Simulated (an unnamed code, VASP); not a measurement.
**P: VASP beside the unnamed code**

File INCAR:

```
PREC = Accurate
ENCUT = 520
EDIFF = 1E-6
ISMEAR = 0
SIGMA = 0.15
LREAL = F
LASPH = T
NELM = 60
ALGO = Normal
ISIF = 2
LWAVE = F
LCHARG = F
GGA = PS
NBANDS = 12
```

KPOINTS

```
Automatic mesh
0
Gamma
  24 24 12
```

File POSCAR:

```
P
1.0
    2.6295161364      0.0000000000      0.0056644987
    0.0000000000      2.6293955280      0.0000000000
   -0.0106943836      0.0000000000      5.1763833569
P
2
Direct
    0.0000000000      0.0000000000      0.2500000000
    1.0000000000      0.0000000000      0.7500000000
```

Input for the unnamed code:

```yaml
crystal:
  lattice:
    - [2.6295161364, 0.0, 0.0056644987]
    - [0.0, 2.629395528, 0.0]
    - [-0.0106943836, 0.0, 5.1763833569]
  atoms:
    - { symbol: P, position: [0.0, 0.0, 0.25] }
    - { symbol: P, position: [1.0, 0.0, 0.75] }
basis:
  ecutwfc: 420
kpoints:
  mp_grid: { grid: [24, 24, 12] }
hamiltonian:
  xc: pbesol
scf:
  occupations: { method: gaussian, width: 0.15 }
output:
  forces: true
  stress: true
  eigenvalues: true
```

Change from the starting cell: strain +0.080 along x and y, +0.080 along z, atoms carried along.

Alike in both runs: task single point; functional PBEsol; k mesh 24 × 24 × 12; occupations gaussian, width 0.15 eV; no spin polarisation.

```csv
,VASP,unnamed code
version,VASP 6.6.1,unnamed code
potentials or method,"VASP PAW PBE potentials, release 64 (P)","scalar-relativistic, plane waves, PAW"
plane-wave cutoff (eV),520,420
valence electrons in the cell,10,10
```

```tsv
	VASP	unnamed code	unnamed code less VASP
gap on the k mesh at the Fermi level (eV)	none	none	-
pressure (GPa)	-16.6	-16.7	-0.08
traceless stress, the component that is largest in VASP (GPa)	0.47	0.46	-0.004
```

VASP's potentials were made for PBE, not for PBEsol. A gap of «none» marks a metal or a gap that the smearing closes. The functional is the same, so the differences come from potentials, cutoffs and numerics.

Cost of the runs:

- unnamed code: 11 s of wall time on 2 threads of an Intel Xeon Platinum 8488C (Sapphire Rapids), started by `dft run input.yaml --threads 2 --pin off --max-ram 5120MiB --backend cpu --events-out ev --progress --plain --runs-dir out`.

Each time is that of a single run on a host shared with other jobs, which can slow it. A run may also have computed things that aren't shown. The unnamed code was a development build.
